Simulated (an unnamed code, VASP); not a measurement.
**Cs in VASP and in the unnamed code**

INCAR

```
PREC     = Accurate       # precision mode
ENCUT    = 520            # plane-wave cutoff, eV
EDIFF    = 1E-6           # SCF threshold, eV
ISMEAR   = -1             # smearing method
SIGMA    = 0.1            # smearing width, eV
LREAL    = F              # projectors in reciprocal space
LASPH    = T              # aspherical terms in the spheres
NELM     = 80             # most SCF steps
ALGO     = Normal         # electronic algorithm
ISIF     = 2              # what is computed and relaxed
LWAVE    = F              # write WAVECAR
LCHARG   = T              # write CHGCAR
GGA      = PE             # functional
LELF     = T              # ELF
LVHAR    = T            
NBANDS   = 16             # bands
```

KPOINTS

```
regular mesh
0
Gamma
  8 8 4
```

Contents of POSCAR:

```
Cs
1.0
    5.5530133986      0.0000000000      0.0000000000
   -2.7765066993      4.8090506707      0.0000000000
    0.0000000000      0.0000000000      9.1001935726
Cs
2
Direct
    0.3333333333      0.6666666667      0.2500000000
    0.6666666667      0.3333333333      0.7500000000
```

Input for the unnamed code:

```yaml
crystal:
  lattice:
    - [5.5530133986, 0.0, 0.0]
    - [-2.7765066993, 4.8090506707, 0.0]
    - [0.0, 0.0, 9.1001935726]
  atoms:
    - { symbol: Cs, position: [0.3333333333, 0.6666666667, 0.25] }
    - { symbol: Cs, position: [0.6666666667, 0.3333333333, 0.75] }
hamiltonian:
  xc: pbe
  pseudopotentials:
    kind: paw
    paw:
      Cs: "pseudopotentials/Cs.paw"
basis:
  ecutwfc: 420
  fft_grid_basis: typed
kpoints:
  mp_grid: { grid: [8, 8, 4], shift: [0, 0, 0] }
magnetization:
  spin_polarized: false
scf:
  occupations: { method: fermi_dirac, width: 0.1 }
  lower_state_search: "off"
output:
  stress: true
```

Alike in both runs: task single point; functional PBE; k mesh 8 × 8 × 4; occupations fermi-dirac, width 0.1 eV; no spin polarisation.

|  | VASP | unnamed code |
| --- | --- | --- |
| version | VASP 6.6.1 | unnamed code |
| potentials or method | VASP PAW PBE potentials, release 64 (Cs_sv) | plane waves (420 eV) with PAW, scalar-relativistic |
| plane-wave cutoff (eV) | 520 | 420 |
| valence electrons in the cell | 18 | 18 |

|  | VASP | unnamed code | unnamed code less VASP |
| --- | --- | --- | --- |
| pressure (GPa) | -0.1 | -0.1 | +0.01 |

Spin-orbit coupling is off throughout.
